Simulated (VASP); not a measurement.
# Ti12B23 (a cell with a defect) in VASP: notebook, part 2 of 2

VASP 6.6.1. Earlier steps stand in the parts before.

**3. Single point, PBE**

Input file INCAR:

```
PREC = Accurate
ENCUT = 420
EDIFF = 1E-6
ISMEAR = 1
SIGMA = 0.1
LREAL = Auto
LASPH = T
NELM = 120
ALGO = Normal
ISIF = 2
LWAVE = F
LCHARG = T
GGA = PE
LELF = T
LVHAR = T
NBANDS = 130
GGA_COMPAT = F
```

Input file KPOINTS:

```
regular mesh
0
Gamma
  1 1 1
```

Input file POSCAR:

```
Ti12B23
1.0
    6.0635047500      0.0000000600      0.0000000000
   -4.5476286400      7.8767236800      0.0000000000
    0.0000000000      0.0000000000      6.4483601500
Ti B
12 23
Direct
   -0.0041496636     -0.0034533393     -0.0012989349
   -0.0039506959     -0.0033336195      0.4960614677
    0.0031364717      0.3325119817      0.0036185944
    0.0031920293      0.3324173992      0.4913591869
    0.0011360070      0.6685924521      0.0044927702
    0.0010099777      0.6686192399      0.4899171148
    0.4940860477     -0.0040464831     -0.0046667679
    0.4939503098     -0.0040720014      0.4993726971
    0.4988700156      0.3344047699      0.0008189679
    0.4986993620      0.3344650742      0.4940891833
    0.4926431566      0.6668640648      0.0051445638
    0.4928585794      0.6668258509      0.4893137056
    0.1684795339      0.2237180154      0.2473690927
    0.3353734384      0.1078147482      0.2473587025
    0.1652515871      0.2189808936      0.7474033534
    0.3350916205      0.1105019060      0.7473313971
    0.1589702795      0.5462180934      0.2474354662
    0.3349330483      0.4434438888      0.2475694538
    0.1664027523      0.5584103453      0.7475275710
    0.3162943421      0.4359916788      0.7473526428
    0.1601561401      0.8875422415      0.2476063624
    0.3357857328      0.7775261935      0.2473631998
    0.1630730589      0.8843363400      0.7474664702
    0.3350404225      0.7771147280      0.7475916183
    0.6618907198      0.2180629955      0.2473338900
    0.8345816889      0.1093807508      0.2472991525
    0.6633884072      0.2227846287      0.7473715624
    0.8337409743      0.1066649008      0.7474081608
    0.8330141256      0.4438082497      0.2474650861
    0.6638042542      0.5545932722      0.2476355171
    0.8498183789      0.4331489954      0.7476840449
    0.6713347705      0.8908208850      0.2474478725
    0.8348198404      0.7767509943      0.2476192339
    0.6604670828      0.8833663898      0.7475919285
    0.8442429308      0.7911846603      0.7473393061
```

Potentials or basis: VASP PAW PBE potentials, release 64 (Ti_sv, B).

Run with:

```
$ cat potpaw_PBE.64/Ti_sv/POTCAR potpaw_PBE.64/B/POTCAR > POTCAR
$ mpirun -np 1 vasp_gam > vasp.out
```

OUTCAR:

```text
PREC = Accurate
   ENCUT = 420
   EDIFF = 1E-6
   ISMEAR = 1
   LREAL = Auto
   LASPH = T
   NELM = 120
   ISIF = 2
   GGA = PE

 ion  position               nearest neighbor table
   1  0.996  0.997  0.999-  35 2.29  32 2.34  21 2.35  33 2.36  28 2.36  26 2.36  15 2.39  34 2.39
                            23 2.39  14 2.40  13 2.40  16 2.41
   2  0.996  0.997  0.496-  35 2.29  32 2.34  21 2.35  33 2.36  28 2.36  26 2.36  15 2.39  23 2.39
                            34 2.40  14 2.40  13 2.40  16 2.41
   3  0.003  0.333  0.004-  31 2.30  17 2.30  20 2.33  13 2.33  18 2.35  26 2.36  29 2.37  25 2.38
                            15 2.40  28 2.43  19 2.43  27 2.43
   4  0.003  0.332  0.491-  31 2.30  17 2.30  20 2.33  13 2.33  18 2.35  26 2.36  29 2.37  25 2.38
                            15 2.40  28 2.43  19 2.43  27 2.43
   5  0.001  0.669  0.004-  21 2.33  33 2.33  22 2.35  29 2.36  30 2.37  23 2.37  17 2.38  19 2.40
                            24 2.41  35 2.44  31 2.49
   6  0.001  0.669  0.490-  33 2.33  21 2.33  22 2.35  30 2.36  29 2.36  23 2.38  17 2.38  19 2.40
                            24 2.42  35 2.44  31 2.50
   7  0.494  0.996  0.995-  24 2.35  23 2.36  16 2.36  14 2.36  22 2.37  34 2.38  25 2.39  21 2.39
                            28 2.40  32 2.40  27 2.40  26 2.42
   8  0.494  0.996  0.499-  24 2.35  16 2.36  23 2.36  14 2.36  22 2.37  34 2.38  25 2.39  21 2.39
                            32 2.40  28 2.40  27 2.40  26 2.42
   9  0.499  0.334  0.001-  18 2.34  13 2.35  30 2.35  29 2.37  25 2.38  27 2.39  14 2.39  15 2.40
[... 45 lines left out ...]
  32  0.671  0.891  0.247-  26 1.72  33 1.76  22 1.76   1 2.34   2 2.34  12 2.36  11 2.36   8 2.40
                             7 2.40
  33  0.835  0.777  0.248-  21 1.71  30 1.75  32 1.76   6 2.33   5 2.33   2 2.36   1 2.36  12 2.38
                            11 2.38
  34  0.660  0.883  0.748-  35 1.70  24 1.71  28 1.76   7 2.38   8 2.38  11 2.38  12 2.38   1 2.39
                             2 2.40
  35  0.844  0.791  0.747-  23 1.68  34 1.70   1 2.29   2 2.29   5 2.44   6 2.44  11 2.49  12 2.49

  LATTYP: Found a simple monoclinic cell.
 ALAT       =     6.0635047500
 B/A-ratio  =     1.0634707840
 C/A-ratio  =     1.3228756557
 COS(beta)  =    -0.1889822365

  Lattice vectors:

 A1 = (   6.0635047500,   0.0000000600,   0.0000000000)
 A2 = (   0.0000000000,   0.0000000000,   6.4483601500)
[... 200 lines left out ...]
   LRPA    =     F    only Hartree local field effects (RPA)
 non-spin polarized calculation
 Methfessel and Paxton  Order N= 1 SIGMA  =   0.10
  energy-cutoff  :      420.00
  volume of cell :      307.98
 maximum number of plane-waves:      3009
 NGX is ok and might be reduce to    42
   NGX = 21   NGY = 31   NGZ = 21

 number of electron     213.0000005 magnetization

 Free energy of the ion-electron system (eV)
  ---------------------------------------------------
  ext. energy  EPLUGINS =         0.00000000
  ---------------------------------------------------
  free energy    TOTEN  =      -279.12601721 eV

  energy without entropy =     -279.11515527  energy(sigma->0) =     -279.12239656

 E-fermi :   9.7280     XC(G=0): -12.6432

 val. band max:        9.7256079090   @ k =   0.0000   0.0000   0.0000
 cond. band min:       9.8646903902   @ k =   0.0000   0.0000   0.0000
 fundamental gap:      0.1390824812
 Fermi energy:         9.7280111571

 k-point     1 :       0.0000    0.0000    0.0000
  band No.  band energies     occupation
      1     -47.2383      2.00000
      2     -47.2237      2.00000
      3     -47.2140      2.00000
      4     -47.2001      2.00000
      5     -47.1852      2.00000
      6     -47.1735      2.00000
[... 110 lines left out ...]
    117      11.4818     -0.00000
    118      11.5319     -0.00000
 [bands above 118 left out]

------------------------ aborting loop because EDIFF is reached ----------------------------------------

  FORCE on cell =-STRESS in cart. coord.  units (eV):
  Direction    XX          YY          ZZ          XY          YZ          ZX
  --------------------------------------------------------------------------------------
  -------------------------------------------------------------------------------------
  Total        6.1699637     12.3961848     -6.8695310      0.8632675     -0.0073377      0.0008820
  in kB       32.0977486     64.4881626    -35.7370786      4.4909411     -0.0381728      0.0045883
  external PRESSURE =      20.2829442 kB  Pullay stress =       0.0000000 kB

 VOLUME and BASIS-vectors are now :
 -----------------------------------------------------------------------------
  energy-cutoff  :      420.00
  volume of cell :      307.98
      direct lattice vectors                 reciprocal lattice vectors
     6.063504750  0.000000060  0.000000000     0.164921120  0.095217255  0.000000000
    -4.547628640  7.876723680  0.000000000    -0.000000001  0.126956338  0.000000000
     0.000000000  0.000000000  6.448360150     0.000000000  0.000000000  0.155078187

 POSITION                                       TOTAL-FORCE (eV/Angst)
 -----------------------------------------------------------------------------------
      1.50642      7.84952      6.43998         0.006241      0.003932      0.000591
      1.50708      7.85047      3.19878         0.004898      0.002244      0.003385
     -1.49312      2.61911      0.02333         0.002573     -0.007702      0.004700
     -1.49236      2.61836      3.16846        -0.005773     -0.006785     -0.008881
     -3.03362      5.26632      0.02897        -0.000930     -0.007575      0.001781
     -3.03451      5.26653      3.15916         0.000987     -0.005017      0.019743
[... 27 lines left out ...]
     -0.01248      6.95803      4.82074        -0.000199     -0.002163     -0.007236
      1.52106      6.23194      4.81911        -0.001172     -0.014936      0.000256
 -----------------------------------------------------------------------------------
    total drift:                               -0.003162     -0.002682     -0.002557

  FREE ENERGIE OF THE ION-ELECTRON SYSTEM (eV)
  ---------------------------------------------------
  free  energy   TOTEN  =      -279.1260172094 eV

  energy  without entropy=     -279.1151552723  energy(sigma->0) =     -279.12239656
```

stdout:

```text
POSCAR found type information on POSCAR TiB
 POSCAR found :  2 types and      35 ions
 scaLAPACK will be used
 LDA part: xc-table for (Slater+PW92), standard interpolation
 POSCAR, INCAR and KPOINTS ok, starting setup
 FFT: planning ... GRIDC
 FFT: planning ... GRID_SOFT
 FFT: planning ... GRID
 WAVECAR not read
 entering main loop
```

Wall time 3.5 min (1 thread of Intel Xeon 8481C, shared host); peak memory 0.33 GiB.

What came out:

```
Free energy            : -279.1260 eV
Pressure               : 2.0 GPa
Largest force          : 0.020 eV/Å
Band gap on the k mesh : zero (an odd number of electrons rules out a gap without spin polarisation)
```

Forces in eV/Å, atoms in the order of the input:
```
Ti   0.006  0.004  0.001
Ti   0.005  0.002  0.003
Ti   0.003 -0.008  0.005
Ti  -0.006 -0.007 -0.009
Ti  -0.001 -0.008  0.002
Ti   0.001 -0.005  0.020
Ti   0.000  0.003  0.006
Ti   0.003 -0.003  0.001
Ti  -0.002  0.002 -0.010
Ti   0.005  0.001  0.011
Ti   0.007 -0.010  0.000
Ti  -0.004 -0.002  0.018
B   -0.001 -0.011  0.001
B   -0.004  0.004  0.001
B    0.005 -0.005  0.000
B   -0.007  0.003  0.001
B    0.004  0.013  0.000
B    0.000  0.007 -0.005
B    0.001  0.003 -0.003
B   -0.006  0.011  0.003
B    0.004  0.000 -0.007
B    0.000  0.003  0.000
B    0.004  0.000 -0.003
B   -0.006 -0.001 -0.005
B    0.004  0.000  0.002
B   -0.002  0.004  0.003
B    0.002 -0.012  0.000
B   -0.006  0.013 -0.001
B   -0.001  0.000 -0.001
B    0.005 -0.002 -0.010
B   -0.006  0.012 -0.006
B    0.002 -0.002 -0.001
B   -0.006  0.004 -0.006
B    0.000 -0.002 -0.007
B   -0.001 -0.015  0.000
```

Caveat: the k points lie up to 1.06 Å⁻¹ apart, too coarse for converged energies and pressures of a metal; an odd number of electrons without spin polarisation forces a metal; a magnetic or distorted state may lie lower.

The gap in the log of VASP goes by the Fermi energy; the results here count the filled bands.